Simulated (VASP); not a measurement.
# Ga6AsP4 (a cell with a defect) in VASP: a series of runs, part 2 of 2

VASP 6.6.1. The steps go on from the part before.

### 4 Single point, PBE, collinear spin (atoms taken out, then relaxed in part)

The input, INCAR:

```
SYSTEM = Ga6AsP4
PREC = Accurate
ENCUT = 400
EDIFF = 1E-6
ISMEAR = 0
SIGMA = 0.02
LREAL = .False.
LASPH = .True.
NELM = 200
ALGO = Normal
ISIF = 2
LWAVE = .False.
LCHARG = .True.
ISPIN = 2
MAGMOM = 0 0 0 0 0 0 1 0 0 0 0
LORBIT = 11
GGA = PE
LELF = .True.
LVHAR = .True.
NBANDS = 66
GGA_COMPAT = .False.
```

The input, KPOINTS:

```
Automatic mesh
0
Gamma
  2 3 3
  0.5 0 0
```

The input, POSCAR:

```
Ga6AsP4
1.0
    0.0000000000      0.0000000000      6.3938253771
   -5.8216462079     -3.3611290053      0.0000000000
    5.8216462079     -3.3611290053      0.0000000000
Ga As P
6 1 4
Direct
    0.4993750342      0.3333333333      0.3333333333
    0.4856958680      1.0000000000      0.6666666667
    0.5126296471      0.6666666667      0.0000000000
    0.9916947918      0.2881247827      0.9436764387
    0.9916947918      0.9888849893      0.3785418840
    0.9916947918      0.7229902280      0.6777816773
    0.8847186247      0.3333333333      0.3333333333
    0.8836327568      0.6666666667      0.0000000000
    0.3762713443      0.3339223621      0.9974938806
    0.3762713443      0.9969048518      0.3327443045
    0.3762713443      0.6691727860      0.6697618148
```

Potentials or basis: VASP PAW PBE potentials, release 64 (Ga_d, As, P).

Started as:

```
> cat potpaw_PBE.64/Ga_d/POTCAR potpaw_PBE.64/As/POTCAR potpaw_PBE.64/P/POTCAR > POTCAR
> mpirun -np 1 vasp_std > vasp.out
```

OUTCAR:

```text
SYSTEM = Ga6AsP4
   PREC = Accurate
   ENCUT = 400
   EDIFF = 1E-6
   ISMEAR = 0
   LREAL = .False.
   LASPH = .True.
   NELM = 200
   ISIF = 2
   ISPIN = 2
   LORBIT = 11
   GGA = PE

 ion  position               nearest neighbor table
   1  0.499  0.333  0.333-   9 2.39  10 2.39  11 2.39   7 2.46
   2  0.486  0.000  0.667-   9 2.34  11 2.34  10 2.34
   3  0.513  0.667  0.000-   8 2.37  10 2.39  11 2.39   9 2.39
   4  0.992  0.288  0.944-   8 2.48   9 2.48   7 2.57
   5  0.992  0.989  0.379-   8 2.48  10 2.48   7 2.57
   6  0.992  0.723  0.678-   8 2.48  11 2.48   7 2.57
   7  0.885  0.333  0.333-   1 2.46   4 2.57   5 2.57   6 2.57
   8  0.884  0.667  0.000-   3 2.37   5 2.48   6 2.48   4 2.48
   9  0.376  0.334  0.997-   2 2.34   1 2.39   3 2.39   4 2.48
  10  0.376  0.997  0.333-   2 2.34   1 2.39   3 2.39   5 2.48
  11  0.376  0.669  0.670-   2 2.34   1 2.39   3 2.39   6 2.48

  LATTYP: Found a hexagonal cell.
 ALAT       =     6.7222580105
 C/A-ratio  =     0.9511425130

  Lattice vectors:

 A1 = (  -5.8216462079,  -3.3611290053,   0.0000000000)
 A2 = (   5.8216462079,  -3.3611290053,   0.0000000000)
 A3 = (   0.0000000000,   0.0000000000,   6.3938253771)

Analysis of symmetry for initial positions (statically):
[... 880 lines left out ...]

 POSITION                                       TOTAL-FORCE (eV/Angst)
 -----------------------------------------------------------------------------------
      0.00000     -2.24075      3.19292        -0.000000     -0.000000     -0.011057
      3.88110     -2.24075      3.10545        -0.000000     -0.000000     -0.015737
     -3.88110     -2.24075      3.27766        -0.000000     -0.000000      0.000715
      3.81639     -4.14024      6.34072        -0.002729      0.014707     -0.003525
     -3.55320     -4.59610      6.34072         0.014102     -0.004990     -0.003525
     -0.26319     -4.70818      6.34072        -0.011372     -0.009717     -0.003525
      0.00000     -2.24075      5.65674        -0.000000     -0.000000      0.008278
     -3.88110     -2.24075      5.64979        -0.000000     -0.000000      0.017944
      3.86308     -4.47506      2.40581        -0.003805      0.013147      0.003477
     -3.86651     -4.46912      2.40581         0.013288     -0.003278      0.003477
      0.00343     -4.50033      2.40581        -0.009483     -0.009869      0.003477
 -----------------------------------------------------------------------------------
    total drift:                                0.000048     -0.000020      0.000043

  FREE ENERGIE OF THE ION-ELECTRON SYSTEM (eV)
  ---------------------------------------------------
  free  energy   TOTEN  =       -45.4043484480 eV

  energy  without entropy=      -45.4005882775  energy(sigma->0) =      -45.40246836

 total charge

# of ion       s       p       d       tot
------------------------------------------
    1        0.863   0.797  10.001  11.662
    2        0.914   0.721   9.991  11.626
    3        0.857   0.807  10.006  11.670
    4        0.943   0.602   9.965  11.510
    5        0.943   0.602   9.965  11.510
    6        0.943   0.602   9.965  11.510
    7        1.246   1.486   0.027   2.759
    8        1.058   1.421   0.000   2.478
    9        1.032   1.480   0.000   2.512
   10        1.032   1.480   0.000   2.512
   11        1.032   1.480   0.000   2.512
--------------------------------------------------
tot         10.863  11.478  59.921  82.262

 magnetization (x)

# of ion       s       p       d       tot
------------------------------------------
    1       -0.000   0.002   0.001   0.003
    2        0.002   0.005   0.000   0.008
    3       -0.000   0.002   0.001   0.002
    4        0.024   0.013   0.001   0.037
    5        0.024   0.013   0.001   0.037
    6        0.024   0.013   0.001   0.037
    7        0.008   0.007   0.001   0.016
    8        0.008   0.008   0.000   0.015
    9        0.001   0.007   0.000   0.008
   10        0.001   0.007   0.000   0.008
   11        0.001   0.007   0.000   0.008
--------------------------------------------------
tot          0.092   0.082   0.005   0.179
```

stdout:

```text
POSCAR found type information on POSCAR GaAsP
 POSCAR found :  3 types and      11 ions
 scaLAPACK will be used
 LDA part: xc-table for (Slater+PW92), standard interpolation
 POSCAR, INCAR and KPOINTS ok, starting setup
 FFT: planning ... GRIDC
 FFT: planning ... GRID_SOFT
 FFT: planning ... GRID
 WAVECAR not read
 entering main loop
```

Run time: 2.6 min. Hardware: 1 thread of Intel Xeon Platinum 8375C at 2.90GHz (Ice Lake), shared host; peak memory 0.39 GiB.

What came out:

| Quantity | Value |
| --- | --- |
| Free energy | -45.4043 eV |
| Pressure | -2.2 GPa |
| Largest force | 0.018 eV/Å |
| Net moment | 0.33 μB per cell |
| Site moments | Ga +0.00, +0.01, +0.04 (each value once); As +0.02; P +0.01 μB |
| Valence electrons inside the program's atomic spheres | Ga 11.66, 11.63, 11.67, 11.51 (each value once); As 2.76; P 2.48, 2.51 (each value once) |

Forces in eV/Å, atoms in the order of the input:
```
Ga   0.000  0.000 -0.011
Ga   0.000  0.000 -0.016
Ga   0.000  0.000  0.001
Ga  -0.003  0.015 -0.004
Ga   0.014 -0.005 -0.004
Ga  -0.011 -0.010 -0.004
As   0.000  0.000  0.008
P    0.000  0.000  0.018
P   -0.004  0.013  0.003
P    0.013 -0.003  0.003
P   -0.009 -0.010  0.003
```

Caveat: the k points lie up to 0.49 Å⁻¹ apart; the cell differs from its parent crystal (atoms taken out, then relaxed in part).

### 5 Overview

| spin | cell | gap on the mesh (eV) | pressure (GPa) | largest force (eV/Å) |
| --- | --- | --- | --- | --- |
| off | as given, atomic positions A | none | -2.2 | 0.02 |
| off | as given, atomic positions B | none | -2.2 | 0.02 |
| collinear | as given, atomic positions A | none | -2.2 | 0.02 |

Alike in all rows: task single point; level PBE; potentials or basis VASP PAW PBE potentials, release 64 (Ga_d, As, P); k mesh 2 × 3 × 3, shifted; cutoff (eV) 400; smearing gaussian 0.02 eV.

Caveats: all runs use coarse meshes; an odd number of electrons without spin polarisation forces a metal (at least some runs); a magnetic or distorted state may lie lower (at least some runs).

Total energies depend on the potentials used, so only differences within one code and one set of settings carry meaning.
